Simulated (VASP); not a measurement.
Set up this calculation in VASP 6.6.1, as the native input.

* Task: single point
* Functional: PBE
* Potentials or basis: VASP PAW PBE potentials, release 64 (Ga_d, As)
* Cutoff: 400 eV
* k mesh: 9 × 9 × 1
* Occupations: gaussian, width 0.02 eV
* Spin: no spin polarisation
* Dipole correction: yes
* Further INCAR settings: ALGO = Normal; EDIFF = 1e-06; NBANDS = 16; NELMDL = -8

The structure of GaAs lies in POSCAR:

```
GaAs
1.0
    4.1830000000      0.0000000000      0.0000000000
   -2.0915000000      3.6225842640      0.0000000000
    0.0000000000      0.0000000000     28.0000000000
Ga As
1 1
Direct
    0.3333333333      0.6666666667      0.5076607143
    0.6666666667      0.3333333333      0.4923392857
```

One way to write it, as run:

INCAR

```
SYSTEM = GaAs
PREC     = Accurate       ! precision mode
ENCUT    = 400            ! plane-wave cutoff, eV
EDIFF    = 1E-6           ! SCF threshold, eV
ISMEAR   = 0              ! smearing method
SIGMA    = 0.02           ! smearing width, eV
LREAL    = .FALSE.        ! projectors in reciprocal space
LASPH    = .TRUE.         ! aspherical terms in the spheres
NELM     = 120            ! most SCF steps
ALGO     = Normal         ! electronic algorithm
ISIF     = 2              ! what is computed and relaxed
LWAVE    = .FALSE.        ! write WAVECAR
LCHARG   = .FALSE.        ! write CHGCAR
LDIPOL   = .TRUE.       
IDIPOL   = 3            
DIPOL    = 0.5 0.5 0.500
GGA      = PE             ! functional
NBANDS   = 16             ! bands
GGA_COMPAT= .FALSE.      
NELMDL   = -8
```

KPOINTS

```
Automatic mesh
0
G
  9 9 1
  0 0 0
```

Potentials or basis: VASP PAW PBE potentials, release 64 (Ga_d, As).

The run is started by

```console
$ cat potpaw_PBE.64/Ga_d/POTCAR potpaw_PBE.64/As/POTCAR > POTCAR
$ mpirun -np 1 vasp_std > vasp.out
```

Results of the run:

```json
{
 "Largest force": "0.190 eV/Å",
 "Band gap on the k mesh": "0.08 eV (least direct gap 0.65 eV)"
}
```

Caveat: semilocal functionals underestimate gaps, and a narrow one can read as zero.

Run time: 86 s on 1 thread of Intel(R) Xeon(R) Processor (Emerald Rapids), on a shared host, peak memory 0.39 GiB.
